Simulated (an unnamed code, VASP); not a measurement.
One calculation of CdS, two programs

```
CELL_PARAMETERS angstrom
1.93962 -3.78004 0.00000
-1.93962 0.00000 -6.40969
5.81886 3.78004 0.00000
ATOMIC_POSITIONS crystal
Cd 0.96620 0.86480 0.46620
Cd 0.46620 0.86480 0.96620
Cd 0.34120 0.36480 0.34120
Cd 0.84120 0.36480 0.84120
S 0.15880 0.63520 0.15880
S 0.65880 0.63520 0.65880
S 0.78380 0.13520 0.28380
S 0.28380 0.13520 0.78380
```

Alike in both runs: task single point; functional PBE; k mesh 4 × 2 × 2; occupations gaussian, width 0.1 eV; no spin polarisation.

```csv
,VASP,unnamed code
version,VASP 6.6.1,unnamed code
potentials or method,"VASP PAW PBE potentials, release 64 (Cd, S)","scalar-relativistic, plane waves, PAW"
plane-wave cutoff (eV),520,420
valence electrons in the cell,72,104
```

|  | VASP | unnamed code | unnamed code less VASP |
| --- | --- | --- | --- |
| gap on the k mesh at the Fermi level (eV) | 0.74 | 0.74 | +0.001 |
| least direct gap on the mesh (eV) | 0.74 | 0.74 | +0.001 |
| pressure (GPa) | 0.3 | 0.0 | -0.33 |
| rms of the force components (eV/Å) | 0.007 | 0.007 | -0.0004 |

Atom by atom the forces differ by 0.002 eV/Å (rms over components). With one functional, cell and mesh, what is left measures potentials, basis and numerics. VASP's potentials hold 72 valence electrons a cell and the unnamed code's 104, so a difference there can come from the potentials and not from the codes.

The k mesh is coarse, so the values compare programs but aren't converged.

Time and hardware:

- unnamed code: 9.6 s of wall time on 1 thread of an Arm Neoverse V1, started by `dft run input.yaml --threads 1 --pin off --max-ram 2560MiB --backend cpu --events-out ev --progress --plain --runs-dir out`.

Each time is that of a single run on a shared host, so it is rough. A time includes anything else that the run computed. The unnamed code was a development build.
